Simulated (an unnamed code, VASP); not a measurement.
**Si2F: VASP beside the unnamed code**

File INCAR:

```
SYSTEM = Si2F
  ALGO = Normal
  EDIFF = 1E-7
  EDIFFG = -0.04
  ENCUT = 600
  GGA = PE
  IBRION = 2
  ISIF = 3
  ISMEAR = 0
  LASPH = .True.
  LCHARG = .False.
  LREAL = .False.
  LWAVE = .False.
  NELM = 100
  NSW = 90
  PREC = Accurate
  SIGMA = 0.1
```

File KPOINTS:

```
k-points
0
Gamma
  9 9 9
  0 0 0
```

File POSCAR:

```
Si2F
1.0
    1.4584188100      0.8420184900      4.6659805800
   -1.4584188100      0.8420184900      4.6659805800
    0.0000000000     -1.6840369800      4.6659805800
Si F
2 1
Direct
    0.7524962700      0.7524962700      0.7524962700
    0.2475037300      0.2475037300      0.2475037300
    0.0000000000      0.0000000000      0.0000000000
```

Input for the unnamed code:

```yaml
crystal:
  lattice:
    - [1.45841881, 0.84201849, 4.66598058]
    - [-1.45841881, 0.84201849, 4.66598058]
    - [0.0, -1.68403698, 4.66598058]
  atoms:
    - { symbol: Si, position: [0.75249627, 0.75249627, 0.75249627] }
    - { symbol: Si, position: [0.24750373, 0.24750373, 0.24750373] }
    - { symbol: F, position: [0.0, 0.0, 0.0] }
basis:
  ecutwfc: 420
kpoints:
  mp_grid: { grid: [9, 9, 9] }
hamiltonian:
  xc: pbe
scf:
  occupations: { method: gaussian, width: 0.1 }
  lower_state_search: "off"
output:
  forces: true
  stress: true
  eigenvalues: true
relax:
  adjacent_minimum: "off"
  f_tol: 0.04
  max_steps: 70
  cell: { stress_tol: 0.4 }
```

Alike in both runs: task relaxation of cell and atoms; functional PBE; k mesh 9 × 9 × 9; occupations gaussian, width 0.1 eV; no spin polarisation.

```csv
,VASP,unnamed code
version,VASP 6.6.1,unnamed code
potentials or method,"VASP PAW PBE potentials, release 64 (Si, F)","scalar-relativistic, plane waves, PAW"
plane-wave cutoff (eV),600,420
valence electrons in the cell,15,15
```

|  | VASP | unnamed code | unnamed code less VASP |
| --- | --- | --- | --- |
| gap on the k mesh at the Fermi level, each at its own relaxed structure (eV) | none | none | - |
| relaxed volume (Å³/atom) | 12.82 | 12.97 | +0.144 |
| relaxed length of the cell vector where the two differ most in proportion (Å) | 6.303 | 6.390 | +0.0868 |

A gap of «none» marks a metal or a gap that the smearing closes.

Run times:

|  | VASP | unnamed code |
| --- | --- | --- |
| wall time | not given | 58 s |
| run on | 1 core | 1 thread |
| processor | Intel Xeon Platinum 8488C (Sapphire Rapids) | Arm Neoverse V1 |
| launch command | `mpirun -np 1 vasp_std > vasp.out` | `dft run input.yaml --threads 1 --pin off --max-ram 2048MiB --backend cpu --events-out ev --progress --plain --runs-dir out` |

Each time is that of a single run on a shared host, so it is rough. The unnamed code's time covers its whole relaxation, of 21 steps. The unnamed code was a development build.
